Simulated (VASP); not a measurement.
# BeCr (F-43m) in VASP: single point with PBE

Aim: the single point of BeCr with PBE.

All numbers are computed with VASP 6.6.1; they aren't measurements. Logs are shortened: lines on timing, memory, paths and dates and some standing lists are left out, and cuts for length are marked.

## (1) The cell of the first run

It takes space group F-43m (No. 216, cubic). Conventional cell: a = 5.225 Å, b = 5.225 Å, c = 5.225 Å, α = 90.00°, β = 90.00°, γ = 90.00°. Cr (site symmetry -43m) has 4 Be at 2.26 Å within 3.0 Å. Within 3.0 Å of Be (site symmetry -43m) lie 4 Cr at 2.26 Å.

## (2) Single point, PBE, collinear spin, ferromagnetic start

Contents of INCAR:

```
SYSTEM = BeCr
ALGO = Normal
EDIFF = 1E-6
ENCUT = 600
GGA = PE
GGA_COMPAT = .FALSE.
ISIF = 2
ISMEAR = -1
ISPIN = 2
LASPH = .TRUE.
LCHARG = .TRUE.
LELF = .TRUE.
LMAXMIX = 4
LORBIT = 11
LREAL = .FALSE.
LVHAR = .TRUE.
LWAVE = .FALSE.
MAGMOM = 1 0
NBANDS = 18
NELM = 200
PREC = Accurate
SIGMA = 0.1
```

Contents of KPOINTS:

```
k-points
0
G
  6 6 6
  0 0 0
```

Contents of POSCAR:

```
BeCr
1.0
   -2.6125180000      0.0000000000      2.6125180000
    0.0000000000      2.6125180000      2.6125180000
   -2.6125180000      2.6125180000      0.0000000000
Cr Be
1 1
Direct
    0.0000000000      0.0000000000      0.0000000000
    0.2500000000      0.2500000000      0.2500000000
```

Potentials or basis: VASP PAW PBE potentials, release 64 (Cr_pv, Be).

Launch:

```console
> cat potpaw_PBE.64/Cr_pv/POTCAR potpaw_PBE.64/Be/POTCAR > POTCAR
> mpirun -np 1 vasp_std > vasp.out
```

OUTCAR:

```text
SYSTEM = BeCr
   EDIFF = 1E-6
   ENCUT = 600
   GGA = PE
   ISIF = 2
   ISMEAR = -1
   ISPIN = 2
   LASPH = .TRUE.
   LORBIT = 11
   LREAL = .FALSE.
   NELM = 200
   PREC = Accurate

 ion  position               nearest neighbor table
   1  0.000  0.000  0.000-   2 2.26   2 2.26   2 2.26   2 2.26
   2  0.250  0.250  0.250-   1 2.26   1 2.26   1 2.26   1 2.26

  LATTYP: Found a face centered cubic cell.
 ALAT       =     5.2250360000

  Lattice vectors:

 A1 = (  -2.6125180000,   0.0000000000,   2.6125180000)
 A2 = (   0.0000000000,   2.6125180000,   2.6125180000)
 A3 = (  -2.6125180000,   2.6125180000,   0.0000000000)

Analysis of symmetry for initial positions (statically):
=====================================================================
 Subroutine PRICEL returns:
 Original cell was already a primitive cell.

 Routine SETGRP: Setting up the symmetry group for a
 face centered cubic supercell.

 Subroutine GETGRP returns: Found 24 space group operations
 (whereof 24 operations were pure point group operations)
 out of a pool of 48 trial point group operations.

The static configuration has the point symmetry T_d .

Analysis of symmetry for dynamics (positions and initial velocities):
=====================================================================
 Subroutine PRICEL returns:
 Original cell was already a primitive cell.

 Routine SETGRP: Setting up the symmetry group for a
 face centered cubic supercell.

 Subroutine GETGRP returns: Found 24 space group operations
 (whereof 24 operations were pure point group operations)
 out of a pool of 48 trial point group operations.

The dynamic configuration has the point symmetry T_d .

Analysis of structural, dynamic, and magnetic symmetry:
=====================================================================
 Subroutine PRICEL returns:
 Original cell was already a primitive cell.

 Routine SETGRP: Setting up the symmetry group for a
 face centered cubic supercell.

 Subroutine GETGRP returns: Found 24 space group operations
 (whereof 24 operations were pure point group operations)
 out of a pool of 48 trial point group operations.

The overall configuration has the point symmetry T_d .

 Subroutine INISYM returns: Found 24 space group operations
 (whereof 24 operations are pure point group operations),
 and found     1 'primitive' translations

----------------------------------------------------------------------------------------

                                     Primitive cell

  volume of cell :      35.6622

  direct lattice vectors                    reciprocal lattice vectors
    -2.612518000  0.000000000  2.612518000    -0.191386241 -0.191386241  0.191386241
     0.000000000  2.612518000  2.612518000     0.191386241  0.191386241  0.191386241
    -2.612518000  2.612518000  0.000000000    -0.191386241  0.191386241 -0.191386241

  length of vectors
     3.694658388  3.694658388  3.694658388     0.331490694  0.331490694  0.331490694

  position of ions in fractional coordinates (direct lattice)
     0.000000000  0.000000000  0.000000000
     0.250000000  0.250000000  0.250000000

  ion indices of the primitive-cell ions
   primitive index   ion index
                 1           1
                 2           2

----------------------------------------------------------------------------------------

 KPOINTS: k-points

Automatic generation of k-mesh.
 Grid dimensions read from file:
 generate k-points for:    6    6    6

 Generating k-lattice:

  Cartesian coordinates                     Fractional coordinates (reciprocal lattice)
    -0.031897707 -0.031897707  0.031897707     0.166666667  0.000000000  0.000000000
     0.031897707  0.031897707  0.031897707     0.000000000  0.166666667  0.000000000
    -0.031897707  0.031897707 -0.031897707     0.000000000  0.000000000  0.166666667

  Length of vectors
     0.055248449  0.055248449  0.055248449

  Shift w.r.t. Gamma in fractional coordinates (k-lattice)
     0.000000000  0.000000000  0.000000000

 Subroutine IBZKPT returns following result:
 ===========================================

 Found     16 irreducible k-points:

 Following reciprocal coordinates:
            Coordinates               Weight
  0.000000  0.000000  0.000000      1.000000
  0.166667  0.000000  0.000000      8.000000
  0.333333  0.000000  0.000000      8.000000
  0.500000  0.000000  0.000000      4.000000
  0.166667  0.166667  0.000000      6.000000
  0.333333  0.166667  0.000000     24.000000
[... 8 lines left out ...]
 -0.333333  0.333333  0.166667     24.000000
 -0.333333  0.500000  0.166667     12.000000
   k-points           NKPTS =     16   k-points in BZ     NKDIM =     16   number of bands    NBANDS=     18
   number of dos      NEDOS =    301   number of ions     NIONS =      2
   total plane-waves  NPLWV =  27000
   dimension x,y,z NGX =    30 NGY =   30 NGZ =   30
   dimension x,y,z NGXF=    60 NGYF=   60 NGZF=   60
   ions per type =               1   1
   NGX,Y,Z   is equivalent  to a cutoff of  13.50, 13.50, 13.50 a.u.
   NGXF,Y,Z  is equivalent  to a cutoff of  27.00, 27.00, 27.00 a.u.
 SYSTEM =  BeCr
   PREC   = accura    normal or accurate (medium, high low for compatibility)
   ISTART =      0    job   : 0-new  1-cont  2-samecut
   ICHARG =      2    charge: 1-file 2-atom 10-const
   ISPIN  =      2    spin polarized calculation?
   LNONCOLLINEAR =      F non collinear calculations
   LSORBIT =      F    spin-orbit coupling
   LASPH  =      T    aspherical Exc in radial PAW
   ENCUT  =  600.0 eV  44.10 Ry    6.64 a.u.   7.38  7.38  7.38*2*pi/ulx,y,z
   NELM   =    200;   NELMIN=  2; NELMDL= -5     # of ELM steps
   EDIFF  = 0.1E-05   stopping-criterion for ELM
   LREAL  =      F    real-space projection
   EDIFFG = 0.1E-04   stopping-criterion for IOM
   NSW    =      0    number of steps for IOM
   IBRION =     -1    ionic relax: 0-MD 1-quasi-New 2-CG
   NFREE  =      0    steps in history (QN), initial steepest desc. (CG)
   ISIF   =      2    stress and relaxation
   ISYM   =      2    0-nonsym 1-usesym 2-fastsym
   POTIM  = 0.5000    time-step for ionic-motion
   TEBEG  =    0.0;   TEEND  =   0.0 temperature during run
   PSTRESS=    0.0 pullay stress
   NELECT =      14.0000    total number of electrons
   NUPDOWN=      -1.0000    fix difference up-down
   EMIN   =  10.00;   EMAX   =-10.00  energy-range for DOS
   EFERMI =   0.00;   METHOD = LEGACY
   ISMEAR =    -1;   SIGMA  =   0.10  broadening in eV -4-tet -1-fermi 0-gaus
   EFERMI_NEDOS =   21; number of points for ismear=-14 and -15
   IALGO  =     38    algorithm
   IMIX   =      4    mixing-type and parameters
     AMIX     =   0.40;   BMIX     =  1.00
     AMIX_MAG =   1.60;   BMIX_MAG =  1.00
  volume/ion in A,a.u.               =      17.83       120.33
  Fermi-wavevector in a.u.,A,eV,Ry     =   1.198712  2.265237 19.550357  1.436911
  Thomas-Fermi vector in A             =   2.334594
   LORBIT       =     11    0 simple, 1 ext, 2 COOP (PROOUT), +10 PAW based schemes
   GGA     = PE    functional components
   LHFCALC =     F    Hartree Fock is set to
   AEXX    =    0.0000 exact exchange contribution
   IVDW    =     0    specifies the selected vdW correction
   LEPSILON=     F    determine dielectric tensor
   LRPA    =     F    only Hartree local field effects (RPA)
 spin polarized calculation
  energy-cutoff  :      600.00
  volume of cell :       35.66
 maximum number of plane-waves:      1243
 NGX is ok and might be reduce to    30

 number of electron      13.9999999 magnetization      -0.0017545

 number of electron      13.9999998 magnetization       0.0567938

 Free energy of the ion-electron system (eV)
  ---------------------------------------------------
  ext. energy  EPLUGINS =         0.00000000
  ---------------------------------------------------
  free energy    TOTEN  =        -8.95944170 eV

  energy without entropy =       -8.83995791  energy(sigma->0) =       -8.89969980

 E-fermi :   2.9672     XC(G=0):  -9.5401

 val. band max:        2.9346299961   @ k =   0.5000   0.3333   0.0000
 cond. band min:       3.0413466308   @ k =   0.5000   0.5000   0.0000
 fundamental gap:      0.1067166347
 Fermi energy:         2.9671613572

 spin component 1

 k-point     1 :       0.0000    0.0000    0.0000
  band No.  band energies     occupation
      1     -39.8148      1.00000
      2     -39.8148      1.00000
      3     -39.8148      1.00000
      4      -2.8694      1.00000
      5       1.9818      0.99995
      6       1.9818      0.99995
[... 10 lines left out ...]
     17      14.2587      0.00000
     18      18.6572      0.00000
[... 295 lines left out ...]
 k-point    16 :      -0.3333    0.5000    0.1667
  band No.  band energies     occupation
      1     -39.8274      1.00000
      2     -39.8234      1.00000
      3     -39.8215      1.00000
      4       0.9466      1.00000
      5       1.1843      1.00000
      6       2.5670      0.98204
[... 10 lines left out ...]
     17      18.0342      0.00000
     18      20.9845      0.00000
 Fermi energy:         2.9671613572

 spin component 2

 k-point     1 :       0.0000    0.0000    0.0000
  band No.  band energies     occupation
      1     -39.7487      1.00000
      2     -39.7487      1.00000
      3     -39.7487      1.00000
      4      -2.8765      1.00000
      5       2.0702      0.99987
      6       2.0702      0.99987
[... 10 lines left out ...]
     17      14.2504      0.00000
     18      18.6638      0.00000
[... 295 lines left out ...]
 k-point    16 :      -0.3333    0.5000    0.1667
  band No.  band energies     occupation
      1     -39.7613      1.00000
      2     -39.7573      1.00000
      3     -39.7554      1.00000
      4       0.9926      1.00000
      5       1.1649      1.00000
      6       2.6511      0.95933
[... 10 lines left out ...]
     17      18.0314      0.00000
     18      20.9753      0.00000

------------------------ aborting loop because EDIFF is reached ----------------------------------------

  FORCE on cell =-STRESS in cart. coord.  units (eV):
  Direction    XX          YY          ZZ          XY          YZ          ZX
  --------------------------------------------------------------------------------------
  -------------------------------------------------------------------------------------
  Total       -2.6192966     -2.6192966     -2.6192966     -0.0000000      0.0000000      0.0000000
  in kB     -117.6758636   -117.6758636   -117.6758636     -0.0000000      0.0000000      0.0000000
  external PRESSURE =    -117.6758636 kB  Pullay stress =       0.0000000 kB

 VOLUME and BASIS-vectors are now :
 -----------------------------------------------------------------------------
  energy-cutoff  :      600.00
  volume of cell :       35.66
      direct lattice vectors                 reciprocal lattice vectors
    -2.612518000  0.000000000  2.612518000    -0.191386241 -0.191386241  0.191386241
     0.000000000  2.612518000  2.612518000     0.191386241  0.191386241  0.191386241
    -2.612518000  2.612518000  0.000000000    -0.191386241  0.191386241 -0.191386241

 POSITION                                       TOTAL-FORCE (eV/Angst)
 -----------------------------------------------------------------------------------
      0.00000      0.00000      0.00000        -0.000000      0.000000      0.000000
     -1.30626      1.30626      1.30626         0.000000     -0.000000     -0.000000
 -----------------------------------------------------------------------------------
    total drift:                                0.000000     -0.000000     -0.000000

  FREE ENERGIE OF THE ION-ELECTRON SYSTEM (eV)
  ---------------------------------------------------
  free  energy   TOTEN  =        -8.9594416958 eV

  energy  without entropy=       -8.8399579063  energy(sigma->0) =       -8.89969980

 total charge

# of ion       s       p       d       tot
------------------------------------------
    1        0.309   6.140   4.111  10.559
    2        0.534   0.558   0.000   1.092
--------------------------------------------------
tot          0.843   6.698   4.111  11.651

 magnetization (x)

# of ion       s       p       d       tot
------------------------------------------
    1       -0.001  -0.001   0.070   0.068
    2       -0.003   0.002   0.000  -0.001
--------------------------------------------------
tot         -0.004   0.001   0.070   0.067
```

Wall time 23 s (1 thread of Intel Xeon 8481C, shared host); peak memory 0.19 GiB.

Results:

```yaml
Free_energy: -8.9594 eV
Pressure: -11.8 GPa
Net_moment: 0.06 μB per cell
Site_moments: Cr +0.07; Be -0.00 μB
Valence_electrons_inside_the_program's_atomic_spheres: Cr 10.56; Be 1.09
```

Caveat: the cell stands under tension; an empty level that is flat over the whole mesh can mark a ghost state of the potentials, or a narrow d or f band.
